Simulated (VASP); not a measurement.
# Ta8O21 (a cell with a defect) in VASP: notebook

The runs below take Ta8O21 (a cell with a defect) through single point, with PBEsol.

Everything below comes from runs of VASP 6.6.1. Logs are shortened: lines on timing, memory, paths and dates and some standing lists are left out, and cuts for length are marked.

### 1 The cell of the first run

The cell holds a defect, 29 atoms: a = 12.505 Å, b = 6.727 Å, c = 13.272 Å, α = 68.64°, β = 30.07°, γ = 81.29°.

### 2 Single point, PBEsol

File INCAR:

```
SYSTEM = Ta8O21
PREC     = Accurate       ! precision mode
ENCUT    = 520            ! plane-wave cutoff, eV
EDIFF    = 1E-6           ! SCF threshold, eV
ISMEAR   = -1             ! smearing method
SIGMA    = 0.01           ! smearing width, eV
LREAL    = .False.        ! projectors in reciprocal space
LASPH    = .True.         ! aspherical terms in the spheres
NELM     = 120            ! most SCF steps
ALGO     = Normal         ! electronic algorithm
ISIF     = 2              ! what is computed and relaxed
LWAVE    = .False.        ! write WAVECAR
LCHARG   = .False.        ! write CHGCAR
GGA      = PS             ! functional
NBANDS   = 127            ! bands
GGA_COMPAT= .False.
```

File KPOINTS:

```
Automatic mesh
0
Gamma
  1 1 1
  0 0 0
```

File POSCAR:

```
Ta8O21
1.0
    0.0000000000     11.9846651800      3.5696847700
    5.7020527300      0.0000000000      3.5696847700
    5.7020527300     11.9846651800      0.0000000000
Ta O
8 21
Direct
    0.0953990595      0.3872687700      0.7560619406
    0.6051234978      0.8796059227      0.2528408129
    0.3861285674      0.0967479641      0.7537233012
    0.8907592635      0.5934872012      0.2535175931
    0.2398054617      0.2446448781      0.4006802660
    0.7396845730      0.7433225666      0.9020897865
    0.2434858178      0.2407356503      0.1093423119
    0.7419667780      0.7408221351      0.6112383184
    0.3161151891      0.6696012612      0.5617074152
    0.8144656205      0.1672922169      0.0657422819
    0.1748407094      0.8081250778      0.9426993135
    0.6757016001      0.3084449636      0.4435968366
    0.4292135112      0.5529754567      0.1849856249
    0.9327669119      0.0525312942      0.6800855717
    0.0537016964      0.9301204689      0.3221960806
    0.5548049338      0.4282984006      0.8197602086
    0.3887757574      0.0963959346      0.4009959932
    0.9095574135      0.5712386065      0.8283217585
    0.0697986984      0.4160993883      0.1941234849
    0.5664469144      0.9148637169      0.6986769562
    0.1505904807      0.3279397285      0.5932736044
    0.6859462761      0.8022403124      0.0769458750
    0.2944344859      0.1857000667      0.9301289691
    0.8014318935      0.6854419741      0.4271768143
    0.2510212969      0.2345061689      0.7394155507
    0.7508163993      0.7306908880      0.2436524341
    0.2390604481      0.2495121045      0.2540495313
    0.7453076190      0.7332453458      0.7534969559
    0.4345154216      1.0544622732      0.2637680827
```

Potentials or basis: VASP PAW PBE potentials, release 64 (Ta_pv, O).

Run with:

```
> cat potpaw_PBE.64/Ta_pv/POTCAR potpaw_PBE.64/O/POTCAR > POTCAR
> mpirun -np 1 vasp_gam > vasp.out
```

OUTCAR:

```text
SYSTEM = Ta8O21
   PREC = Accurate
   ENCUT = 520
   EDIFF = 1E-6
   ISMEAR = -1
   LREAL = .False.
   LASPH = .True.
   NELM = 120
   ISIF = 2
   GGA = PS

 ion  position               nearest neighbor table
   1  0.095  0.387  0.756-  21 1.81   9 1.89  10 1.89  25 1.93  18 2.00   2 3.56   2 3.58
   2  0.605  0.880  0.253-  22 1.84  26 1.87   9 1.88  10 1.88  29 2.19  17 2.24   1 3.56   1 3.58

   3  0.386  0.097  0.754-  23 1.82  12 1.89  11 1.89  25 1.92  20 2.02   4 3.57   4 3.58
   4  0.891  0.593  0.254-  24 1.82  12 1.89  11 1.89  26 1.94  19 1.97   3 3.57   3 3.58
   5  0.240  0.245  0.401-  14 1.88  13 1.88  27 1.94  17 1.98  29 1.99  21 2.00   6 3.56   6 3.57

   6  0.740  0.743  0.902-  18 1.81  14 1.89  13 1.89  28 1.94  22 1.97   5 3.56   5 3.57
   7  0.243  0.241  0.109-  19 1.83  16 1.89  15 1.89  27 1.90  23 2.04   8 3.56   8 3.57
   8  0.742  0.741  0.611-  20 1.83  15 1.90  16 1.90  28 1.91  24 2.02   7 3.56   7 3.57
   9  0.316  0.670  0.562-   2 1.88   1 1.89
  10  0.814  0.167  0.066-   2 1.88   1 1.89
  11  0.175  0.808  0.943-   4 1.89   3 1.89
  12  0.676  0.308  0.444-   4 1.89   3 1.89
  13  0.429  0.553  0.185-   5 1.88   6 1.89
  14  0.933  0.053  0.680-   5 1.88   6 1.89
  15  0.054  0.930  0.322-   7 1.89   8 1.90
  16  0.555  0.428  0.820-   7 1.89   8 1.90
  17  0.389  0.096  0.401-  29 1.50   5 1.98   2 2.24
  18  0.910  0.571  0.828-   6 1.81   1 2.00
  19  0.070  0.416  0.194-   7 1.83   4 1.97
  20  0.566  0.915  0.699-   8 1.83   3 2.02
  21  0.151  0.328  0.593-   1 1.81   5 2.00
  22  0.686  0.802  0.077-   2 1.84   6 1.97
  23  0.294  0.186  0.930-   3 1.82   7 2.04
  24  0.801  0.685  0.427-   4 1.82   8 2.02
  25  0.251  0.235  0.739-   3 1.92   1 1.93
  26  0.751  0.731  0.244-   2 1.87   4 1.94
  27  0.239  0.250  0.254-   7 1.90   5 1.94
  28  0.745  0.733  0.753-   8 1.91   6 1.94
  29  0.435  0.054  0.264-  17 1.50   5 1.99   2 2.19

  LATTYP: Found a face centered orthorhombic cell.
 ALAT       =     7.1393695400
 B/A-ratio  =     1.5973546958
 C/A-ratio  =     3.3573455227

  Lattice vectors:

 A1 = (   5.7020527300,  11.9846651800,   0.0000000000)
 A2 = (   0.0000000000,  11.9846651800,   3.5696847700)
 A3 = (   5.7020527300,   0.0000000000,   3.5696847700)

Analysis of symmetry for initial positions (statically):
=====================================================================
 Subroutine PRICEL returns:
 Original cell was already a primitive cell.

 Routine SETGRP: Setting up the symmetry group for a
 face centered orthorhombic supercell.

 Subroutine GETGRP returns: Found  1 space group operations
 (whereof  1 operations were pure point group operations)
[... 152 lines left out ...]
   ISIF   =      2    stress and relaxation
   ISYM   =      2    0-nonsym 1-usesym 2-fastsym
   POTIM  = 0.5000    time-step for ionic-motion
   TEBEG  =    0.0;   TEEND  =   0.0 temperature during run
   PSTRESS=    0.0 pullay stress
   NELECT =     214.0000    total number of electrons
   NUPDOWN=      -1.0000    fix difference up-down
   EMIN   =  10.00;   EMAX   =-10.00  energy-range for DOS
   EFERMI =   0.00;   METHOD = LEGACY
   ISMEAR =    -1;   SIGMA  =   0.01  broadening in eV -4-tet -1-fermi 0-gaus
   EFERMI_NEDOS =   21; number of points for ismear=-14 and -15
   IALGO  =     38    algorithm
   IMIX   =      4    mixing-type and parameters
     AMIX     =   0.40;   BMIX     =  1.00
     AMIX_MAG =   1.60;   BMIX_MAG =  1.00
  volume/ion in A,a.u.               =      16.82       113.53
  Fermi-wavevector in a.u.,A,eV,Ry     =   1.243866  2.350567 21.050985  1.547204
  Thomas-Fermi vector in A             =   2.378158
   LORBIT       =      0    0 simple, 1 ext, 2 COOP (PROOUT), +10 PAW based schemes
   GGA     = PS    functional components
   LHFCALC =     F    Hartree Fock is set to
   AEXX    =    0.0000 exact exchange contribution
   IVDW    =     0    specifies the selected vdW correction
   LEPSILON=     F    determine dielectric tensor
   LRPA    =     F    only Hartree local field effects (RPA)
 non-spin polarized calculation
  energy-cutoff  :      520.00
  volume of cell :      487.88
 maximum number of plane-waves:      6579
 NGX is ok and might be reduce to    96

 number of electron     214.0000002 magnetization

 Free energy of the ion-electron system (eV)
  ---------------------------------------------------
  ext. energy  EPLUGINS =         0.00000000
  ---------------------------------------------------
  free energy    TOTEN  =      -286.74938724 eV

  energy without entropy =     -286.74938724  energy(sigma->0) =     -286.74938724

 E-fermi :  -0.3255     XC(G=0):  -8.7639

 val. band max:       -0.5784746540   @ k =   0.0000   0.0000   0.0000
 cond. band min:       2.6227559460   @ k =   0.0000   0.0000   0.0000
 fundamental gap:      3.2012306000
 Fermi energy:        -0.3255115767

 k-point     1 :       0.0000    0.0000    0.0000
  band No.  band energies     occupation
      1     -35.0352      2.00000
      2     -34.8601      2.00000
      3     -34.6712      2.00000
      4     -34.6610      2.00000
      5     -34.6488      2.00000
      6     -34.6472      2.00000
[... 111 lines left out ...]
    118       4.2003      0.00000
    119       4.2747      0.00000
 [bands above 119 left out]

------------------------ aborting loop because EDIFF is reached ----------------------------------------

  FORCE on cell =-STRESS in cart. coord.  units (eV):
  Direction    XX          YY          ZZ          XY          YZ          ZX
  --------------------------------------------------------------------------------------
  -------------------------------------------------------------------------------------
  Total       12.3393270      4.1654346     23.4842210     -1.3379418      0.0056492     -0.0038101
  in kB       40.5214577     13.6789861     77.1204837     -4.3937042      0.0185514     -0.0125121
  external PRESSURE =      43.7736425 kB  Pullay stress =       0.0000000 kB

 VOLUME and BASIS-vectors are now :
 -----------------------------------------------------------------------------
  energy-cutoff  :      520.00
  volume of cell :      487.88
      direct lattice vectors                 reciprocal lattice vectors
     0.000000000 11.984665180  3.569684770    -0.087687719  0.041719981  0.140068390
     5.702052730  0.000000000  3.569684770     0.087687719 -0.041719981  0.140068390
     5.702052730 11.984665180  0.000000000     0.087687719  0.041719981 -0.140068390

 POSITION                                       TOTAL-FORCE (eV/Angst)
 -----------------------------------------------------------------------------------
      6.51933     10.20448      1.72297         0.106525      0.060794      0.008740
      6.45727     10.28242      5.30002         0.084879     -0.002768     -0.012372
      4.84943     13.66074      1.72372        -0.112299     -0.023376      0.000550
      4.82967     13.71377      5.29829        -0.099775     -0.027792      0.002464
      3.67968      7.67601      1.72933         0.076510     -0.038937      0.008613
      9.38223     19.67612      5.29387         0.110074     -0.062451      0.002203
[... 21 lines left out ...]
      8.47748     17.96267      5.27797         0.004685      0.017441     -0.003891
      1.81457      8.36869      1.74550        -0.267536     -0.193624      0.004234
 -----------------------------------------------------------------------------------
    total drift:                               -0.000267      0.000809     -0.000013

  FREE ENERGIE OF THE ION-ELECTRON SYSTEM (eV)
  ---------------------------------------------------
  free  energy   TOTEN  =      -286.7493872431 eV

  energy  without entropy=     -286.7493872431  energy(sigma->0) =     -286.74938724
```

OSZICAR:

```text
N       E                     dE             d eps       ncg     rms          rms(c)
DAV:   1     0.284513597972E+04    0.28451E+04   -0.13104E+05   262   0.173E+03
DAV:   2    -0.807935032186E+01   -0.28532E+04   -0.27403E+04   341   0.491E+02
DAV:   3    -0.329763278994E+03   -0.32168E+03   -0.31893E+03   277   0.170E+02
DAV:   4    -0.339781182412E+03   -0.10018E+02   -0.99761E+01   292   0.309E+01
DAV:   5    -0.340043198959E+03   -0.26202E+00   -0.26141E+00   316   0.470E+00    0.110E+02
DAV:   6    -0.288431757965E+03    0.51611E+02   -0.31839E+02   316   0.549E+01    0.442E+01
DAV:   7    -0.287176208473E+03    0.12555E+01   -0.22240E+01   300   0.148E+01    0.238E+01
DAV:   8    -0.286724827521E+03    0.45138E+00   -0.21989E+00   316   0.555E+00    0.150E+00
DAV:   9    -0.286726831348E+03   -0.20038E-02   -0.20174E-01   332   0.167E+00    0.668E-01
DAV:  10    -0.286738394231E+03   -0.11563E-01   -0.25961E-02   300   0.592E-01    0.322E-01
DAV:  11    -0.286746223453E+03   -0.78292E-02   -0.75715E-03   284   0.318E-01    0.151E-01
DAV:  12    -0.286748433239E+03   -0.22098E-02   -0.18118E-03   300   0.141E-01    0.697E-02
DAV:  13    -0.286749069358E+03   -0.63612E-03   -0.40446E-04   292   0.736E-02    0.304E-02
DAV:  14    -0.286749334557E+03   -0.26520E-03   -0.19030E-04   292   0.462E-02    0.189E-02
DAV:  15    -0.286749376680E+03   -0.42123E-04   -0.46844E-05   300   0.231E-02    0.877E-03
DAV:  16    -0.286749385230E+03   -0.85504E-05   -0.15003E-05   292   0.133E-02    0.461E-03
DAV:  17    -0.286749386553E+03   -0.13230E-05   -0.17038E-06   188   0.570E-03    0.269E-03
DAV:  18    -0.286749387243E+03   -0.68971E-06   -0.17800E-06   204   0.424E-03
   1 F= -.28674939E+03 E0= -.28674939E+03  d E =-.585855E-11
```

It took 5.7 min on 1 thread of Intel Xeon (Emerald Rapids), shared host; peak memory 0.87 GiB.

Results:

```
Free energy   : -286.7494 eV
Pressure      : 4.4 GPa
Largest force : 0.342 eV/Å
```

Forces on the atoms (eV/Å):
```
Ta   0.107  0.061  0.009
Ta   0.085 -0.003 -0.012
Ta  -0.112 -0.023  0.001
Ta  -0.100 -0.028  0.002
Ta   0.077 -0.039  0.009
Ta   0.110 -0.062  0.002
Ta  -0.128  0.009 -0.002
Ta  -0.114  0.016 -0.005
O    0.063  0.028 -0.009
O    0.070  0.039  0.010
O   -0.069 -0.040  0.000
O   -0.065 -0.036 -0.004
O    0.066 -0.040  0.005
O    0.054 -0.042 -0.017
O   -0.061  0.032  0.001
O   -0.067  0.033  0.008
O    0.186  0.287  0.003
O   -0.117  0.089 -0.002
O    0.105 -0.062  0.003
O    0.124 -0.080 -0.002
O   -0.101 -0.111 -0.005
O   -0.096 -0.054  0.002
O    0.133  0.077 -0.003
O    0.128  0.078  0.004
O   -0.013  0.002  0.002
O   -0.019  0.028 -0.002
O    0.016  0.018  0.003
O    0.005  0.017 -0.004
O   -0.268 -0.194  0.004
```

Caveat: the k points lie up to 1.07 Å⁻¹ apart, too coarse for converged energies, forces and pressures; the PAW data sets were made with another functional, which shifts forces and pressure a little; spin-orbit coupling is left out, which moves the levels of the heavy elements.

### 3 Single point, PBEsol

File INCAR:

```
SYSTEM = Ta8O21
PREC = Accurate
ENCUT = 520
EDIFF = 1E-6
ISMEAR = -1
SIGMA = 0.01
LREAL = .False.
LASPH = .True.
NELM = 120
ALGO = Normal
ISIF = 2
LWAVE = .False.
LCHARG = .True.
GGA = PS
LELF = .True.
LVHAR = .True.
NBANDS = 127
NELECT = 216.0
GGA_COMPAT = .False.
```

KPOINTS is that of step 2.

File POSCAR:

```
Ta8O21
1.0
    0.0000000000     11.9846651800      3.5696847700
    5.7020527300      0.0000000000      3.5696847700
    5.7020527300     11.9846651800      0.0000000000
Ta O
8 21
Direct
    0.1038987304      0.3910458134      0.7461802536
    0.6076505608      0.8984530160      0.2431781313
    0.4011591572      0.1141219162      0.7397984578
    0.8871967095      0.6023003589      0.2540105578
    0.2171727489      0.2064072301      0.4245836026
    0.7775880369      0.7659244453      0.8663172124
    0.2552871102      0.2577778011      0.1002613291
    0.7457372718      0.7476931972      0.6105359120
    0.3174819879      0.6814885739      0.5526050645
    0.8645557843      0.1373671390      0.0424361789
    0.1581242254      0.8435597413      0.9518389484
    0.7026697070      0.3009463630      0.4216635803
    0.4822673892      0.5201306460      0.1422567746
    0.8846358203      0.1080551954      0.7218322546
    0.0536377850      0.9503732779      0.3153184548
    0.5688553484      0.4333045706      0.8270538196
    0.4777868205      0.1145878950      0.2735142684
    0.8841895844      0.5187936824      0.8665391748
    0.1111224397      0.4435567904      0.1367821080
    0.5598140447      0.8919740917      0.6881440563
    0.1927207042      0.2941228441      0.5737356683
    0.7062429096      0.8070618633      0.0624876191
    0.3510260575      0.1899598067      0.8949086246
    0.8154120824      0.6495987903      0.4329517038
    0.2844902321      0.2903392367      0.7220240776
    0.7071510363      0.7211638791      0.3020611377
    0.2047562384      0.2694304501      0.2785730756
    0.7346217270      0.7963526733      0.7489951895
    0.1132774181      0.8833287892      0.5386934866
```

Potentials or basis: VASP PAW PBE potentials, release 64 (Ta_pv, O).

Run with:

```
> cat potpaw_PBE.64/Ta_pv/POTCAR potpaw_PBE.64/O/POTCAR > POTCAR
> mpirun -np 1 vasp_gam > vasp.out
```

OUTCAR:

```text
SYSTEM = Ta8O21
   PREC = Accurate
   ENCUT = 520
   EDIFF = 1E-6
   ISMEAR = -1
   LREAL = .False.
   LASPH = .True.
   NELM = 120
   ISIF = 2
   GGA = PS
   NELECT = 216.0

 ion  position               nearest neighbor table
   1  0.104  0.391  0.746-  21 1.83  18 1.88   9 1.90  10 1.90  25 2.03   2 3.53
   2  0.608  0.898  0.243-  22 1.84  17 1.87   9 1.90  10 1.91  26 2.03   1 3.53
   3  0.401  0.114  0.740-  23 1.82  25 1.86  11 1.90  12 1.91  20 2.03   4 3.48
   4  0.887  0.602  0.254-  24 1.82  26 1.86  11 1.90  12 1.91  19 2.04   3 3.48
   5  0.217  0.206  0.425-  29 1.94  14 1.96  27 1.97  17 2.00  21 2.03  13 2.08   6 3.14
   6  0.778  0.766  0.866-  13 1.95  18 1.97  28 1.98  14 2.01  29 2.02  22 2.02   5 3.14
   7  0.255  0.258  0.100-  19 1.81  27 1.88  16 1.90  15 1.90  23 2.04   8 3.50
   8  0.746  0.748  0.611-  20 1.82  28 1.87  16 1.90  15 1.90  24 2.04   7 3.50
   9  0.317  0.681  0.553-   1 1.90   2 1.90
  10  0.865  0.137  0.042-   1 1.90   2 1.91
  11  0.158  0.844  0.952-   4 1.90   3 1.90
  12  0.703  0.301  0.422-   4 1.91   3 1.91
  13  0.482  0.520  0.142-   6 1.95   5 2.08
  14  0.885  0.108  0.722-   5 1.96   6 2.01
[... 13 lines left out ...]
  28  0.735  0.796  0.749-   8 1.87   6 1.98
[... 226 lines left out ...]
      1     -34.7907      2.00000
      2     -34.7614      2.00000
      3     -34.7403      2.00000
      4     -34.7095      2.00000
      5     -34.6879      2.00000
      6     -34.6633      2.00000
[... 112 lines left out ...]
    119       4.3645      0.00000
    120       4.4187      0.00000
 [bands above 120 left out]

------------------------ aborting loop because EDIFF is reached ----------------------------------------

  FORCE on cell =-STRESS in cart. coord.  units (eV):
  Direction    XX          YY          ZZ          XY          YZ          ZX
  --------------------------------------------------------------------------------------
  -------------------------------------------------------------------------------------
  Total       17.0313778     15.7651994     18.8494173     -1.6919114     -0.1053220      0.0852314
  in kB       55.9298132     51.7717749     61.9001233     -5.5561148     -0.3458697      0.2798937
  external PRESSURE =      56.5339038 kB  Pullay stress =       0.0000000 kB

 VOLUME and BASIS-vectors are now :
 -----------------------------------------------------------------------------
  energy-cutoff  :      520.00
  volume of cell :      487.88
      direct lattice vectors                 reciprocal lattice vectors
     0.000000000 11.984665180  3.569684770    -0.087687719  0.041719981  0.140068390
     5.702052730  0.000000000  3.569684770     0.087687719 -0.041719981  0.140068390
     5.702052730 11.984665180  0.000000000     0.087687719  0.041719981 -0.140068390

 POSITION                                       TOTAL-FORCE (eV/Angst)
 -----------------------------------------------------------------------------------
      6.48452     10.18791      1.76680         0.019745      0.112040      0.032610
      6.50964     10.19690      5.37632         0.024201      0.126638     -0.032837
      4.86910     13.67400      1.83939        -0.147166     -0.002202     -0.031473
      4.88273     13.67699      5.31704        -0.151157      0.000358      0.031791
      3.59794      7.69123      1.51205         0.073536      0.003850      0.139990
      9.30713     19.70165      5.50985         0.063336     -0.010353     -0.051719
[... 21 lines left out ...]
      8.81165     17.78065      5.46510         0.075217      0.065412      0.012185
      8.10845      7.81365      3.55757        -0.168634      0.031158     -0.034544
 -----------------------------------------------------------------------------------
    total drift:                                0.000470      0.000721     -0.000544

  FREE ENERGIE OF THE ION-ELECTRON SYSTEM (eV)
  ---------------------------------------------------
  free  energy   TOTEN  =      -285.7172263249 eV

  energy  without entropy=     -285.7172263249  energy(sigma->0) =     -285.71722632
```

Wall time 3.5 min (1 thread of Intel Xeon 8481C, shared host); peak memory 0.88 GiB.

What came out:

* Free energy: -285.7172 eV
* Largest force: 0.175 eV/Å

Forces on the atoms (eV/Å):
```
Ta   0.020  0.112  0.033
Ta   0.024  0.127 -0.033
Ta  -0.147 -0.002 -0.031
Ta  -0.151  0.000  0.032
Ta   0.074  0.004  0.140
Ta   0.063 -0.010 -0.052
Ta  -0.155  0.022 -0.011
Ta  -0.157  0.022  0.010
O    0.063  0.019 -0.004
O    0.024  0.091  0.005
O   -0.031 -0.041  0.004
O   -0.097 -0.020 -0.003
O    0.001 -0.019 -0.053
O    0.135 -0.045 -0.016
O   -0.057  0.013 -0.013
O   -0.072  0.063  0.015
O    0.078 -0.074  0.044
O    0.053 -0.054 -0.040
O    0.119 -0.125  0.022
O    0.108 -0.115 -0.023
O   -0.125 -0.067 -0.001
O   -0.137 -0.077  0.006
O    0.124  0.117  0.012
O    0.124  0.119 -0.010
O    0.072 -0.106  0.028
O    0.073 -0.104 -0.029
O    0.069  0.054 -0.005
O    0.075  0.065  0.012
O   -0.169  0.031 -0.035
```

Caveat: the k points lie up to 1.07 Å⁻¹ apart, too coarse for converged energies, forces and pressures; the cell carries a net charge on a neutralising background, which shifts energy and pressure; the cell is charged against a uniform background, so pressure and absolute levels hang on convention; the PAW data sets were made with another functional, which shifts forces and pressure a little; spin-orbit coupling is left out, which moves the levels of the heavy elements.

(Continued in part 2 of 2.)
